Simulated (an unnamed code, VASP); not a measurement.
# CdS: VASP beside the unnamed code

```
Cd S
1.0
     2.08159    3.60541    0.00000
     0.00000    0.00000    6.76623
     6.24476   -3.60541    0.00000
Cd S
4 4
Direct
  0.50000 0.99901 0.83333
  0.00000 0.99901 0.33333
  0.50000 0.49901 0.16667
  0.00000 0.49901 0.66667
  0.50000 0.37599 0.83333
  0.00000 0.37599 0.33333
  0.50000 0.87599 0.16667
  0.00000 0.87599 0.66667
```

Alike in both runs: functional r2SCAN; k mesh 8 × 4 × 4; occupations gaussian, width 0.02 eV; no spin polarisation.

The unnamed code relaxed the structure, and its values are those at the end. VASP's run is a single point on that final structure, the one shown.

```csv
,VASP,unnamed code
version,VASP 6.6.1,unnamed code
potentials or method,"VASP PAW PBE potentials, release 64 (Cd, S)","scalar-relativistic, plane waves, PAW"
plane-wave cutoff (eV),520,500
valence electrons in the cell,72,104
```

```csv
,VASP,unnamed code,unnamed code less VASP
gap on the k mesh at the Fermi level (eV),1.63,1.63,+0.005
least direct gap on the mesh (eV),1.63,1.63,+0.005
pressure (GPa),0.3,0.0,-0.31
```

VASP's potentials were made for PBE, not for r2SCAN. With one functional, cell and mesh, what is left measures potentials, basis and numerics. VASP's potentials hold 72 valence electrons a cell and the unnamed code's 104, so a difference there can come from the potentials and not from the codes.

Run times:

|  | VASP | unnamed code |
| --- | --- | --- |
| wall time | not given | 94 s |
| run on | 1 core | 1 thread |
| processor | AMD EPYC 9R14 (Zen 4) | Intel Xeon 6975P-C (Granite Rapids) |
| launch command | `mpirun -np 1 vasp_std > vasp.out` | `dft run input.yaml --threads 1 --pin off --max-ram 2560MiB --backend cpu --events-out ev --progress --plain --runs-dir out` |

Each run was timed once on a host shared with other jobs, which can slow it. The unnamed code's time covers its whole relaxation, of 2 steps. The unnamed code was a development build.
